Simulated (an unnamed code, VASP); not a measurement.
# VGe3: VASP beside the unnamed code

```
V Ge
1.0
     3.77121    0.00000    0.00000
     0.00000    3.77121    0.00000
     0.00000    0.00000    3.77121
V Ge
1 3
Direct
  0.00000 0.00000 0.00000
  0.00000 0.50000 0.50000
  0.50000 0.00000 0.50000
  0.50000 0.50000 0.00000
```

Alike in both runs: task relaxation of cell and atoms; functional PBE; k mesh 4 × 4 × 4; occupations gaussian, width 0.1 eV; collinear spin.

|  | VASP | unnamed code |
| --- | --- | --- |
| version | VASP 6.6.1 | unnamed code |
| potentials or method | VASP PAW PBE potentials, release 64 (V_sv, Ge_d), cutoff 600 eV | scalar-relativistic, plane waves, PAW |
| valence electrons in the cell | 55 | 55 |

|  | VASP | unnamed code | unnamed code less VASP |
| --- | --- | --- | --- |
| gap on the k mesh at the Fermi level, each at its own relaxed structure (eV) | none | none | - |
| net moment per atom (μB) | 0.59 | 0.59 | -0.006 |
| size of the moment on the site where the two differ most (μB) | 2.14 | 2.14 | +0.005 |
| relaxed volume (Å³/atom) | 16.84 | 16.78 | -0.055 |
| relaxed cell length with the largest relative difference (Å) | 4.069 | 4.064 | -0.0044 |

Site moments also hang on the region over which each program counts them. A gap of «none» marks a metal or a gap that the smearing closes.

The k mesh is coarse, so the values compare programs but aren't converged. Noted on VASP's run: the volume moved by over 15 %.

How long it took:

|  | VASP | unnamed code |
| --- | --- | --- |
| wall time | not given | 15 s |
| run on | 1 core | 1 thread |
| processor | Intel Xeon Platinum 8259CL (Skylake/Cascade Lake) | Intel Xeon 6975P-C (Granite Rapids) |
| launch command | `mpirun -np 1 vasp_std > vasp.out` | `dft run input.yaml --threads 1 --pin off --max-ram 2560MiB --backend cpu --events-out ev --progress --plain --runs-dir out` |

Each time is that of a single run on a host shared with other jobs, which can slow it. The unnamed code's time covers its whole relaxation, of 5 steps. The unnamed code was a development build.
